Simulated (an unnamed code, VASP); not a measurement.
## Two plane-wave programs on Na

```
Na
1.0
     3.63746    0.00000    0.00000
     0.00000    3.47063    0.00000
     0.00000    0.00000   11.81254
Na
4
Cartesian
  0.9094 0.8677 10.4126
  0.9094 2.6030 4.5064
  2.7281 0.8677 7.3062
  2.7281 2.6030 1.3999
```

Alike in both runs: functional PBEsol; k mesh 12 × 12 × 4; occupations gaussian, width 0.1 eV; no spin polarisation.

The unnamed code relaxed the structure, and its values are those at the end. VASP's run is a single point on that final structure, the one shown.

```csv
,VASP,unnamed code
version,VASP 6.6.1,unnamed code
potentials or method,"VASP PAW PBE potentials, release 64 (Na_pv)","scalar-relativistic, plane waves, PAW"
plane-wave cutoff (eV),520,420
valence electrons in the cell,28,36
```

```tsv
	VASP	unnamed code	unnamed code less VASP
gap on the k mesh at the Fermi level (eV)	none	none	-
pressure (GPa)	0.0	0.0	0.00
```

VASP's potentials were made for PBE, not for PBEsol. A gap of «none» marks a metal or a gap that the smearing closes. VASP's potentials hold 28 valence electrons a cell and the unnamed code's 36, so a difference there can come from the potentials and not from the codes. The unnamed code's warnings: structure snapped to symmetry.

How long it took:

- unnamed code: 84 s of wall time on 1 thread of an Arm Neoverse V2, started by `dft run input.yaml --threads 1 --pin off --max-ram 2560MiB --backend cpu --events-out ev --progress --plain --runs-dir out`.

Each run was timed once on a shared host, so it is rough. The unnamed code's time covers its whole relaxation, of 4 steps. The unnamed code was a development build.
